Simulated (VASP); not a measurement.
Set up this calculation in VASP 6.6.1, as the native input.

```
Task                   : single point
Functional             : PBE
Potentials or basis    : VASP PAW PBE potentials, release 64 (Zn, Cd, Se, S)
Cutoff                 : 500 eV
k mesh                 : 6 × 6 × 2
Occupations            : gaussian, width 0.1 eV
Spin                   : no spin polarisation
Dipole correction      : no
Further INCAR settings : ALGO = Normal; EDIFF = 1e-06; NBANDS = 36
```

The structure of ZnCd2SeS2 lies in POSCAR:

```
ZnCd2SeS2
1.0
    4.1354523895      0.0000000000      0.0000000000
   -2.0677261948      3.5814068255      0.0000000000
    0.0000000000      0.0000000000     10.2183138214
Zn Cd Se S
1 2 1 2
Direct
    0.0000000000      0.0000000000      0.0007181827
    0.3333333333      0.6666666667      0.3182254773
    0.6666666667      0.3333333333      0.6858632254
    0.3333333333      0.6666666667      0.5786643721
    0.6666666667      0.3333333333      0.9359382542
    0.0000000000      0.0000000000      0.2305904883
```

These files were run (other wordings do the same):

INCAR

```
PREC = Accurate
ENCUT = 500
EDIFF = 1E-6
ISMEAR = 0
SIGMA = 0.1
LREAL = False
LASPH = True
NELM = 120
ALGO = Normal
ISIF = 2
LWAVE = False
LCHARG = False
GGA = PE
NBANDS = 36
GGA_COMPAT = False
```

KPOINTS

```
Automatic mesh
0
Gamma
  6 6 2
```

Potentials or basis: VASP PAW PBE potentials, release 64 (Zn, Cd, Se, S).

Command:

```bash
$ cat potpaw_PBE.64/Zn/POTCAR potpaw_PBE.64/Cd/POTCAR potpaw_PBE.64/Se/POTCAR potpaw_PBE.64/S/POTCAR > POTCAR
$ mpirun -np 1 vasp_std > vasp.out
```

Results of the run:

```
Pressure               : 0.1 GPa
Largest force          : 0.028 eV/Å
Band gap on the k mesh : 0.66 eV
```

Caveat: semilocal functionals underestimate gaps, and a narrow one can read as zero.

It took 110 s on 1 thread of Intel Xeon 8481C (shared host), peak memory 0.29 GiB.
